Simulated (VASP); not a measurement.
# Te2Mo in VASP: single point with PBEsol+D3(BJ)

Aim: the single point of Te2Mo with PBEsol+D3(BJ).

Program: VASP 6.6.1. These are calculated values, not measurements. Logs are shortened: lines on timing, memory, paths and dates and some standing lists are left out, and cuts for length are marked.

## (1) The cell of the first run

The cell holds a slab with vacuum, 3 atoms: a = 3.450 Å, b = 3.450 Å, c = 25.460 Å, α = 90.00°, β = 90.00°, γ = 120.00°.

## (2) Single point, PBEsol+D3(BJ)

File INCAR:

```
  PREC = Accurate
  ENCUT = 400
  EDIFF = 1E-6
  ISMEAR = 0
  SIGMA = 0.04
  LREAL = F
  LASPH = T
  NELM = 120
  ALGO = Normal
  ISIF = 2
  LWAVE = F
  LCHARG = F
  LDIPOL = T
  IDIPOL = 3
  DIPOL = 0.5 0.5 0.369
  GGA = PS
  IVDW = 12
  NBANDS = 20
  GGA_COMPAT = F
  NELMDL = -8
```

File KPOINTS:

```
regular mesh
0
Gamma
  12 12 1
```

File POSCAR:

```
Te2Mo
1.0
    3.4500125046      0.0000000000      0.0000000000
   -1.7250062523      2.9877984723      0.0000000000
    0.0000000000      0.0000000000     25.4600000000
Te Mo
2 1
Direct
    0.6666666667      0.3333333333      0.2976291378
    0.6666666667      0.3333333333      0.4399146431
    0.3333333333      0.6666666667      0.3687229335
```

Potentials or basis: VASP PAW PBE potentials, release 64 (Te, Mo_sv).

The run is started by

```
$ cat potpaw_PBE.64/Te/POTCAR potpaw_PBE.64/Mo_sv/POTCAR > POTCAR
$ mpirun -np 1 vasp_std > vasp.out
```

OUTCAR:

```text
PREC = Accurate
   ENCUT = 400
   EDIFF = 1E-6
   ISMEAR = 0
   LREAL = F
   LASPH = T
   NELM = 120
   ISIF = 2
   GGA = PS
   IVDW = 12
   NELMDL = -8
 IVDW          = 12

 ion  position               nearest neighbor table
   1  0.667  0.333  0.298-   3 2.69   3 2.69   3 2.69   2 3.62
   2  0.667  0.333  0.440-   3 2.69   3 2.69   3 2.69   1 3.62
   3  0.333  0.667  0.369-   1 2.69   1 2.69   1 2.69   2 2.69   2 2.69   2 2.69

  LATTYP: Found a hexagonal cell.
 ALAT       =     3.4500125046
 C/A-ratio  =     7.3796833971

  Lattice vectors:

 A1 = (   3.4500125046,   0.0000000000,   0.0000000000)
 A2 = (  -1.7250062523,   2.9877984723,   0.0000000000)
 A3 = (   0.0000000000,   0.0000000000,  25.4600000000)

Analysis of symmetry for initial positions (statically):
=====================================================================
 Subroutine PRICEL returns:
 Original cell was already a primitive cell.

 Routine SETGRP: Setting up the symmetry group for a
 hexagonal supercell.

 Subroutine GETGRP returns: Found  6 space group operations
 (whereof  6 operations were pure point group operations)
 out of a pool of 24 trial point group operations.

The static configuration has the point symmetry C_3v.

Analysis of symmetry for dynamics (positions and initial velocities):
=====================================================================
 Subroutine PRICEL returns:
 Original cell was already a primitive cell.

 Routine SETGRP: Setting up the symmetry group for a
 hexagonal supercell.

 Subroutine GETGRP returns: Found  6 space group operations
 (whereof  6 operations were pure point group operations)
 out of a pool of 24 trial point group operations.

The dynamic configuration has the point symmetry C_3v.

 Subroutine INISYM returns: Found  6 space group operations
 (whereof  6 operations are pure point group operations),
 and found     1 'primitive' translations

----------------------------------------------------------------------------------------

                                     Primitive cell

  volume of cell :     262.4402

  direct lattice vectors                    reciprocal lattice vectors
     3.450012505  0.000000000  0.000000000     0.289854022  0.167347298  0.000000000
    -1.725006252  2.987798472  0.000000000     0.000000000  0.334694595  0.000000000
     0.000000000  0.000000000 25.460000000     0.000000000  0.000000000  0.039277298

  length of vectors
     3.450012505  3.450012505 25.460000000     0.334694595  0.334694595  0.039277298

  position of ions in fractional coordinates (direct lattice)
     0.666666667  0.333333333  0.297629138
     0.666666667  0.333333333  0.439914643
     0.333333333  0.666666667  0.368722934

  ion indices of the primitive-cell ions
   primitive index   ion index
                 1           1
                 2           2
                 3           3

----------------------------------------------------------------------------------------

 KPOINTS: regular mesh

Automatic generation of k-mesh.
 Grid dimensions read from file:
 generate k-points for:   12   12    1

 Generating k-lattice:

  Cartesian coordinates                     Fractional coordinates (reciprocal lattice)
     0.024154502  0.013945608  0.000000000     0.083333333  0.000000000  0.000000000
     0.000000000  0.027891216  0.000000000     0.000000000  0.083333333  0.000000000
     0.000000000  0.000000000  0.039277298     0.000000000  0.000000000  1.000000000

  Length of vectors
     0.027891216  0.027891216  0.039277298

  Shift w.r.t. Gamma in fractional coordinates (k-lattice)
     0.000000000  0.000000000  0.000000000

 Subroutine IBZKPT returns following result:
 ===========================================

 Found     19 irreducible k-points:

 Following reciprocal coordinates:
            Coordinates               Weight
  0.000000  0.000000  0.000000      1.000000
  0.083333 -0.000000  0.000000      6.000000
  0.166667 -0.000000  0.000000      6.000000
  0.250000 -0.000000  0.000000      6.000000
  0.333333 -0.000000  0.000000      6.000000
  0.416667 -0.000000  0.000000      6.000000
[... 11 lines left out ...]
  0.333333  0.250000  0.000000     12.000000
  0.333333  0.333333  0.000000      2.000000
   k-points           NKPTS =     19   k-points in BZ     NKDIM =     19   number of bands    NBANDS=     20
   number of dos      NEDOS =    301   number of ions     NIONS =      3
   total plane-waves  NPLWV =  96768
   dimension x,y,z NGX =    24 NGY =   24 NGZ =  168
   dimension x,y,z NGXF=    48 NGYF=   48 NGZF=  336
   ions per type =               2   1
   NGX,Y,Z   is equivalent  to a cutoff of  11.56, 11.56, 10.97 a.u.
   NGXF,Y,Z  is equivalent  to a cutoff of  23.13, 23.13, 21.94 a.u.
 SYSTEM =  unknown system
   PREC   = accura    normal or accurate (medium, high low for compatibility)
   ISTART =      0    job   : 0-new  1-cont  2-samecut
   ICHARG =      2    charge: 1-file 2-atom 10-const
   ISPIN  =      1    spin polarized calculation?
   LNONCOLLINEAR =      F non collinear calculations
   LSORBIT =      F    spin-orbit coupling
   LASPH  =      T    aspherical Exc in radial PAW
   ENCUT  =  400.0 eV  29.40 Ry    5.42 a.u.   5.63  5.63 41.52*2*pi/ulx,y,z
   NELM   =    120;   NELMIN=  2; NELMDL= -8     # of ELM steps
   EDIFF  = 0.1E-05   stopping-criterion for ELM
   LREAL  =      F    real-space projection
   EDIFFG = 0.1E-04   stopping-criterion for IOM
   NSW    =      0    number of steps for IOM
   IBRION =     -1    ionic relax: 0-MD 1-quasi-New 2-CG
   NFREE  =      0    steps in history (QN), initial steepest desc. (CG)
   ISIF   =      2    stress and relaxation
   ISYM   =      2    0-nonsym 1-usesym 2-fastsym
   POTIM  = 0.5000    time-step for ionic-motion
   TEBEG  =    0.0;   TEEND  =   0.0 temperature during run
   PSTRESS=    0.0 pullay stress
   NELECT =      26.0000    total number of electrons
   NUPDOWN=      -1.0000    fix difference up-down
   EMIN   =  10.00;   EMAX   =-10.00  energy-range for DOS
   EFERMI =   0.00;   METHOD = LEGACY
   ISMEAR =     0;   SIGMA  =   0.04  broadening in eV -4-tet -1-fermi 0-gaus
   EFERMI_NEDOS =   21; number of points for ismear=-14 and -15
   IALGO  =     38    algorithm
   IMIX   =      4    mixing-type and parameters
     AMIX     =   0.40;   BMIX     =  1.00
     AMIX_MAG =   1.60;   BMIX_MAG =  1.00
  volume/ion in A,a.u.               =      87.48       590.34
  Fermi-wavevector in a.u.,A,eV,Ry     =   0.757511  1.431489  7.807342  0.573823
  Thomas-Fermi vector in A             =   1.855874
   LORBIT       =      0    0 simple, 1 ext, 2 COOP (PROOUT), +10 PAW based schemes
   GGA     = PS    functional components
   LHFCALC =     F    Hartree Fock is set to
   AEXX    =    0.0000 exact exchange contribution
   IVDW    =    12    specifies the selected vdW correction
   LEPSILON=     F    determine dielectric tensor
   LRPA    =     F    only Hartree local field effects (RPA)
 non-spin polarized calculation
 Gauss-broadening in eV      SIGMA  =   0.04
  energy-cutoff  :      400.00
  volume of cell :      262.44
 maximum number of plane-waves:      4804
 NGX is ok and might be reduce to    24
   NGX = 11   NGY = 11   NGZ = 83

 dipolmoment           0.000000      0.000000      0.000025 electrons x Angstroem

 number of electron      26.0000006 magnetization

 dipolmoment           0.000000      0.000000     -0.000198 electrons x Angstroem

 Free energy of the ion-electron system (eV)
  ---------------------------------------------------
  ext. energy  EPLUGINS =         0.00000000
  ---------------------------------------------------
  free energy    TOTEN  =       -19.60119809 eV

  energy without entropy =      -19.60119809  energy(sigma->0) =      -19.60119809

 E-fermi :  -0.9365     XC(G=0):  -3.3893

 val. band max:       -1.2629160501   @ k =   0.3333   0.3333   0.0000
 cond. band min:       0.0217444912   @ k =   0.2500   0.1667   0.0000
 fundamental gap:      1.2846605413
 Fermi energy:        -0.9364781244

 k-point     1 :       0.0000    0.0000    0.0000
  band No.  band energies     occupation
      1     -61.7518      2.00000
      2     -35.9975      2.00000
      3     -35.8059      2.00000
      4     -35.8059      2.00000
      5     -14.1892      2.00000
      6     -13.2228      2.00000
[... 12 lines left out ...]
     19       3.2802      0.00000
     20       3.7884      0.00000

 k-point     2 :       0.0833   -0.0000    0.0000
  band No.  band energies     occupation
      1     -61.7510      2.00000
      2     -35.9952      2.00000
      3     -35.8170      2.00000
      4     -35.8085      2.00000
      5     -14.0832      2.00000
      6     -13.1484      2.00000
[... 12 lines left out ...]
     19       3.4038      0.00000
     20       3.9136      0.00000

 k-point     3 :       0.1667   -0.0000    0.0000
  band No.  band energies     occupation
      1     -61.7486      2.00000
      2     -35.9885      2.00000
      3     -35.8471      2.00000
      4     -35.8155      2.00000
      5     -13.7743      2.00000
      6     -12.9318      2.00000
[... 12 lines left out ...]
     19       3.7623      0.00000
     20       4.2563      0.00000

 k-point     4 :       0.2500   -0.0000    0.0000
  band No.  band energies     occupation
      1     -61.7453      2.00000
      2     -35.9793      2.00000
      3     -35.8880      2.00000
      4     -35.8249      2.00000
      5     -13.2928      2.00000
      6     -12.5962      2.00000
[... 314 lines left out ...]
 k-point    18 :       0.3333    0.2500    0.0000
  band No.  band energies     occupation
      1     -61.7376      2.00000
      2     -35.9574      2.00000
      3     -35.9408      2.00000
      4     -35.8904      2.00000
      5     -11.6698      2.00000
      6     -11.4911      2.00000
[... 12 lines left out ...]
     19       4.8047      0.00000
     20       5.8996      0.00000

 k-point    19 :       0.3333    0.3333    0.0000
  band No.  band energies     occupation
      1     -61.7371      2.00000
      2     -35.9562      2.00000
      3     -35.9292      2.00000
      4     -35.9089      2.00000
      5     -11.5528      2.00000
      6     -11.4085      2.00000
[... 12 lines left out ...]
     19       3.9848      0.00000
     20       6.0877      0.00000

------------------------ aborting loop because EDIFF is reached ----------------------------------------

 vacuum level on the upper side and lower side of the slab       (xc-potential included)        -0.008        -0.004

 Edisp (eV)   -1.07689

 E8    (eV) :    -0.7620

  FORCE on cell =-STRESS in cart. coord.  units (eV):
  Direction    XX          YY          ZZ          XY          YZ          ZX
  --------------------------------------------------------------------------------------
  -------------------------------------------------------------------------------------
  Total      -0.11478    -0.11478     0.12417     0.00000     0.00000     0.00000
  in kB      -0.70074    -0.70074     0.75805     0.00000     0.00000     0.00000
  external pressure =       -0.21 kB  Pullay stress =        0.00 kB

 VOLUME and BASIS-vectors are now :
 -----------------------------------------------------------------------------
  energy-cutoff  :      400.00
  volume of cell :      262.44
      direct lattice vectors                 reciprocal lattice vectors
     3.450012505  0.000000000  0.000000000     0.289854022  0.167347298  0.000000000
    -1.725006252  2.987798472  0.000000000     0.000000000  0.334694595  0.000000000
     0.000000000  0.000000000 25.460000000     0.000000000  0.000000000  0.039277298

 POSITION                                       TOTAL-FORCE (eV/Angst)
 -----------------------------------------------------------------------------------
      1.72501      0.99593      7.57764        -0.000000      0.000000     -0.078160
      1.72501      0.99593     11.20023        -0.000000     -0.000000      0.048880
     -0.00000      1.99187      9.38769         0.000000      0.000000      0.029280
 -----------------------------------------------------------------------------------
    total drift:                                0.000000     -0.000000      0.000703

  FREE ENERGIE OF THE ION-ELECTRON SYSTEM (eV)
  ---------------------------------------------------
  free  energy   TOTEN  =       -20.6780858986 eV

  energy  without entropy=      -20.6780858986  energy(sigma->0) =      -20.67808590

 vacuum level on the upper side and lower side of the slab         3.637         3.640
```

Run time: 88 s. Hardware: 1 thread of Intel Xeon (Emerald Rapids), shared host; peak memory 0.32 GiB.

Results:

- Free energy: -20.6781 eV
- Largest force: 0.078 eV/Å
- Band gap on the k mesh: 1.28 eV (least direct gap 1.30 eV)
- Dispersion energy per atom: -0.359 eV

Forces in eV/Å, atoms in the order of the input:
```
Te   0.000  0.000 -0.078
Te   0.000  0.000  0.049
Mo   0.000  0.000  0.029
```

Caveat: the PAW data sets were made with another functional, which shifts forces and pressure a little; spin-orbit coupling is left out, which moves the levels of the heavy elements.
